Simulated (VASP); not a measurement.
# W (Im-3m) in VASP: relaxation of cell and atoms with PBEsol

Aim: the relaxation of cell and atoms of W with PBEsol.

Program: VASP 6.6.1. These are calculated values, not measurements. Logs are shortened: lines on timing, memory, paths and dates and some standing lists are left out, and cuts for length are marked.

## 1. The cell of the first run

Symmetry: Im-3m, No. 229, cubic system. The conventional cell has a = 3.201 Å, b = 3.201 Å, c = 3.201 Å, α = 90.00°, β = 90.00°, γ = 90.00°. W (site symmetry m-3m) has 14 W at 2.77 to 3.20 Å within 3.7 Å.

## 2. Relaxation of cell and atoms, PBEsol

INCAR reads:

```
SYSTEM = W
PREC     = Accurate       ! precision mode
ENCUT    = 500            ! plane-wave cutoff, eV
EDIFF    = 1E-7           ! SCF threshold, eV
ISMEAR   = 0              ! smearing method
SIGMA    = 0.1            ! smearing width, eV
LREAL    = .False.        ! projectors in reciprocal space
LASPH    = .True.         ! aspherical terms in the spheres
NELM     = 120            ! most SCF steps
ALGO     = Normal         ! electronic algorithm
ISIF     = 3              ! what is computed and relaxed
LWAVE    = .False.        ! write WAVECAR
LCHARG   = .False.        ! write CHGCAR
GGA      = PS             ! functional
IBRION   = 2              ! ionic algorithm
NSW      = 100            ! ionic steps
EDIFFG   = -0.05          ! ionic threshold
GGA_COMPAT= .False.      
NELMIN   = 4
```

KPOINTS reads:

```
Automatic mesh
0
Gamma
  8 8 8
  0 0 0
```

POSCAR reads:

```
W
1.0
   -1.6007500000      1.6007500000      1.6007500000
    1.6007500000     -1.6007500000      1.6007500000
    1.6007500000      1.6007500000     -1.6007500000
W
1
Direct
    0.0000000000      0.0000000000      0.0000000000
```

Potentials or basis: VASP PAW PBE potentials, release 64 (W_sv).

Command:

```
cat potpaw_PBE.64/W_sv/POTCAR > POTCAR
mpirun -np 1 vasp_std > vasp.out
```

OUTCAR:

```text
SYSTEM = W
   PREC = Accurate
   ENCUT = 500
   EDIFF = 1E-7
   ISMEAR = 0
   LREAL = .False.
   LASPH = .True.
   NELM = 120
   ISIF = 3
   GGA = PS
   IBRION = 2
   NSW = 100
   EDIFFG = -0.05
   NELMIN = 4

 ion  position               nearest neighbor table
   1  0.000  0.000  0.000-

  LATTYP: Found a body centered cubic cell.
 ALAT       =     3.2015000000

  Lattice vectors:

 A1 = (  -1.6007500000,   1.6007500000,   1.6007500000)
 A2 = (   1.6007500000,  -1.6007500000,   1.6007500000)
 A3 = (   1.6007500000,   1.6007500000,  -1.6007500000)

Analysis of symmetry for initial positions (statically):
=====================================================================
 Subroutine PRICEL returns:
 Original cell was already a primitive cell.

 Routine SETGRP: Setting up the symmetry group for a
 body centered cubic supercell.

 Subroutine GETGRP returns: Found 48 space group operations
 (whereof 48 operations were pure point group operations)
 out of a pool of 48 trial point group operations.

The static configuration has the point symmetry O_h .

Analysis of symmetry for dynamics (positions and initial velocities):
=====================================================================
 Subroutine PRICEL returns:
 Original cell was already a primitive cell.

 Routine SETGRP: Setting up the symmetry group for a
 body centered cubic supercell.

 Subroutine GETGRP returns: Found 48 space group operations
 (whereof 48 operations were pure point group operations)
 out of a pool of 48 trial point group operations.

The dynamic configuration has the point symmetry O_h .

 Subroutine INISYM returns: Found 48 space group operations
 (whereof 48 operations are pure point group operations),
 and found     1 'primitive' translations

----------------------------------------------------------------------------------------

                                     Primitive cell

  volume of cell :      16.4071

  direct lattice vectors                    reciprocal lattice vectors
    -1.600750000  1.600750000  1.600750000     0.000000000  0.312353584  0.312353584
     1.600750000 -1.600750000  1.600750000     0.312353584  0.000000000  0.312353584
     1.600750000  1.600750000 -1.600750000     0.312353584  0.312353584  0.000000000

  length of vectors
     2.772580330  2.772580330  2.772580330     0.441734675  0.441734675  0.441734675

  position of ions in fractional coordinates (direct lattice)
     0.000000000  0.000000000  0.000000000

  ion indices of the primitive-cell ions
   primitive index   ion index
                 1           1

----------------------------------------------------------------------------------------

 KPOINTS: Automatic mesh

Automatic generation of k-mesh.
 Grid dimensions read from file:
 generate k-points for:    8    8    8

 Generating k-lattice:

  Cartesian coordinates                     Fractional coordinates (reciprocal lattice)
     0.000000000  0.039044198  0.039044198     0.125000000  0.000000000  0.000000000
     0.039044198  0.000000000  0.039044198     0.000000000  0.125000000  0.000000000
     0.039044198  0.039044198  0.000000000     0.000000000  0.000000000  0.125000000

  Length of vectors
     0.055216834  0.055216834  0.055216834

  Shift w.r.t. Gamma in fractional coordinates (k-lattice)
     0.000000000  0.000000000  0.000000000

 Subroutine IBZKPT returns following result:
 ===========================================

 Found     29 irreducible k-points:

 Following reciprocal coordinates:
            Coordinates               Weight
  0.000000  0.000000  0.000000      1.000000
  0.125000  0.000000  0.000000     12.000000
  0.250000  0.000000  0.000000     12.000000
  0.375000  0.000000  0.000000     12.000000
  0.500000  0.000000  0.000000      6.000000
  0.125000  0.125000  0.000000     24.000000
[... 16 lines left out ...]
 -0.250000  0.250000  0.250000      6.000000
 -0.375000  0.375000  0.250000     24.000000
 [... further k-points ...]
   k-points           NKPTS =     29   k-points in BZ     NKDIM =     29   number of bands    NBANDS=     11
   number of dos      NEDOS =    301   number of ions     NIONS =      1
   total plane-waves  NPLWV =   8000
   dimension x,y,z NGX =    20 NGY =   20 NGZ =   20
   dimension x,y,z NGXF=    40 NGYF=   40 NGZF=   40
   ions per type =               1
   NGX,Y,Z   is equivalent  to a cutoff of  11.99, 11.99, 11.99 a.u.
   NGXF,Y,Z  is equivalent  to a cutoff of  23.98, 23.98, 23.98 a.u.
 SYSTEM =  W
   PREC   = accura    normal or accurate (medium, high low for compatibility)
   ISTART =      0    job   : 0-new  1-cont  2-samecut
   ICHARG =      2    charge: 1-file 2-atom 10-const
   ISPIN  =      1    spin polarized calculation?
   LNONCOLLINEAR =      F non collinear calculations
   LSORBIT =      F    spin-orbit coupling
   LASPH  =      T    aspherical Exc in radial PAW
   ENCUT  =  500.0 eV  36.75 Ry    6.06 a.u.   5.06  5.06  5.06*2*pi/ulx,y,z
   NELM   =    120;   NELMIN=  4; NELMDL= -5     # of ELM steps
   EDIFF  = 0.1E-06   stopping-criterion for ELM
   LREAL  =      F    real-space projection
   EDIFFG = -.5E-01   stopping-criterion for IOM
   NSW    =    100    number of steps for IOM
   IBRION =      2    ionic relax: 0-MD 1-quasi-New 2-CG
   NFREE  =      1    steps in history (QN), initial steepest desc. (CG)
   ISIF   =      3    stress and relaxation
   ISYM   =      2    0-nonsym 1-usesym 2-fastsym
   POTIM  = 0.5000    time-step for ionic-motion
   TEBEG  =    0.0;   TEEND  =   0.0 temperature during run
   PSTRESS=    0.0 pullay stress
   NELECT =      14.0000    total number of electrons
   NUPDOWN=      -1.0000    fix difference up-down
   EMIN   =  10.00;   EMAX   =-10.00  energy-range for DOS
   EFERMI =   0.00;   METHOD = LEGACY
   ISMEAR =     0;   SIGMA  =   0.10  broadening in eV -4-tet -1-fermi 0-gaus
   EFERMI_NEDOS =   21; number of points for ismear=-14 and -15
   IALGO  =     38    algorithm
   IMIX   =      4    mixing-type and parameters
     AMIX     =   0.40;   BMIX     =  1.00
     AMIX_MAG =   1.60;   BMIX_MAG =  1.00
  volume/ion in A,a.u.               =      16.41       110.72
  Fermi-wavevector in a.u.,A,eV,Ry     =   1.552771  2.934311 32.804965  2.411097
  Thomas-Fermi vector in A             =   2.657098
   LORBIT       =      0    0 simple, 1 ext, 2 COOP (PROOUT), +10 PAW based schemes
   GGA     = PS    functional components
   LHFCALC =     F    Hartree Fock is set to
   AEXX    =    0.0000 exact exchange contribution
   IVDW    =     0    specifies the selected vdW correction
   LEPSILON=     F    determine dielectric tensor
   LRPA    =     F    only Hartree local field effects (RPA)
 conjugate gradient relaxation of ions
 non-spin polarized calculation
 Gauss-broadening in eV      SIGMA  =   0.10
  energy-cutoff  :      500.00
  volume of cell :       16.41
 maximum number of plane-waves:       429
   NGX = 11   NGY = 11   NGZ = 11

--------------------------------------- Ionic step        1  -------------------------------------------

 number of electron      13.9999997 magnetization

 Free energy of the ion-electron system (eV)
  ---------------------------------------------------
  ext. energy  EPLUGINS =         0.00000000
  ---------------------------------------------------
  free energy    TOTEN  =       -13.77843149 eV

  energy without entropy =      -13.77842905  energy(sigma->0) =      -13.77843027

------------------------ aborting loop because EDIFF is reached ----------------------------------------

  FORCE on cell =-STRESS in cart. coord.  units (eV):
  Direction    XX          YY          ZZ          XY          YZ          ZX
  --------------------------------------------------------------------------------------
  -------------------------------------------------------------------------------------
  Total       -1.2755787     -1.2755787     -1.2755787      0.0000000      0.0000000      0.0000000
  in kB     -124.5625036   -124.5625036   -124.5625036      0.0000000      0.0000000      0.0000000
  external PRESSURE =    -124.5625036 kB  Pullay stress =       0.0000000 kB
[... 90 lines left out ...]
  energy  without entropy=      -13.8050489225  energy(sigma->0) =      -13.80504986

--------------------------------------- Ionic step        4  -------------------------------------------

 number of electron      14.0000004 magnetization

 Free energy of the ion-electron system (eV)
  ---------------------------------------------------
  ext. energy  EPLUGINS =         0.00000000
  ---------------------------------------------------
  free energy    TOTEN  =       -13.80516752 eV

  energy without entropy =      -13.80516568  energy(sigma->0) =      -13.80516660

 E-fermi :  11.1364     XC(G=0): -13.7970

 val. band max:       10.8547882118   @ k =   0.1250   0.0000   0.0000
 cond. band min:      11.4190498915   @ k =  -0.2500   0.2500   0.1250
 fundamental gap:      0.5642616797
 Fermi energy:        11.1363923922

 k-point     1 :       0.0000    0.0000    0.0000
  band No.  band energies     occupation
      1     -62.7705      2.00000
      2     -26.3187      2.00000
      3     -26.3187      2.00000
      4     -26.3187      2.00000
      5       1.6788      2.00000
      6      10.1240      2.00000
      7      10.1240      2.00000
      8      10.1240      2.00000
      9      13.6164      0.00000
     10      13.6164      0.00000
     11      25.9229      0.00000
[... 309 lines left out ...]
 k-point    24 :      -0.3750    0.3750    0.2500
  band No.  band energies     occupation
      1     -62.5983      2.00000
      2     -27.3061      2.00000
      3     -26.9354      2.00000
      4     -26.8128      2.00000
      5       6.7814      2.00000
      6       7.4968      2.00000
      7      10.8357      1.99998
      8      11.6349      0.00000
      9      15.1367      0.00000
     10      15.7868      0.00000
     11      25.1602      0.00000

 [... further k-points ...]

------------------------ aborting loop because EDIFF is reached ----------------------------------------

  FORCE on cell =-STRESS in cart. coord.  units (eV):
  Direction    XX          YY          ZZ          XY          YZ          ZX
  --------------------------------------------------------------------------------------
  -------------------------------------------------------------------------------------
  Total       -0.0148501     -0.0148501     -0.0148501     -0.0000000      0.0000000     -0.0000000
  in kB       -1.5104955     -1.5104955     -1.5104955     -0.0000000      0.0000000     -0.0000000
  external PRESSURE =      -1.5104955 kB  Pullay stress =       0.0000000 kB
[... 16 lines left out ...]
  FREE ENERGIE OF THE ION-ELECTRON SYSTEM (eV)
  ---------------------------------------------------
  free  energy   TOTEN  =       -13.8051675208 eV

  energy  without entropy=      -13.8051656806  energy(sigma->0) =      -13.80516660

 reached required accuracy - stopping structural energy minimisation
```

Run time: 17 s. Hardware: 1 thread of Intel Xeon 8481C, shared host; peak memory 0.13 GiB.

Results:

```yaml
Free_energy: -13.8052 eV
Relaxed_volume: 15.75 Å³/atom
Relaxed_cell: a = 2.735 Å, b = 2.735 Å, c = 2.735 Å, α = 109.47°, β = 109.47°, γ = 109.47°
Space_group_after_relaxing_to_0.1_Å: Im-3m (No. 229)
Energy_gained_by_relaxing: 26.7 meV/atom
Ionic_steps: 4
Pressure_after_relaxing: -0.2 GPa
Band_gap_on_the_k_mesh: zero (bands 7 and 8 overlap by 6.47 eV)
```

Step by step:
| step | energy change (eV) | largest force (eV/Å) | pressure (GPa) | volume (Å³) |
| --- | --- | --- | --- | --- |
| 1 | 0.0000 | 0.0000 | -12.46 | 16.41 |
| 2 | 0.3789 | 0.0000 | 67.89 | 13.56 |
| 3 | -0.0266 | 0.0000 | -0.90 | 15.79 |
| 4 | -0.0267 | 0.0000 | -0.15 | 15.75 |

Final structure:
```
W
1.0
    -1.57914    1.57914    1.57914
     1.57914   -1.57914    1.57914
     1.57914    1.57914   -1.57914
W
1
Cartesian
  0.0000 3.1583 0.0000
```

Caveat: the PAW data sets were made with another functional, which shifts forces and pressure a little; spin-orbit coupling is left out, which moves the levels of the heavy elements.

The gap in the log of VASP goes by the Fermi energy; the results here count the filled bands.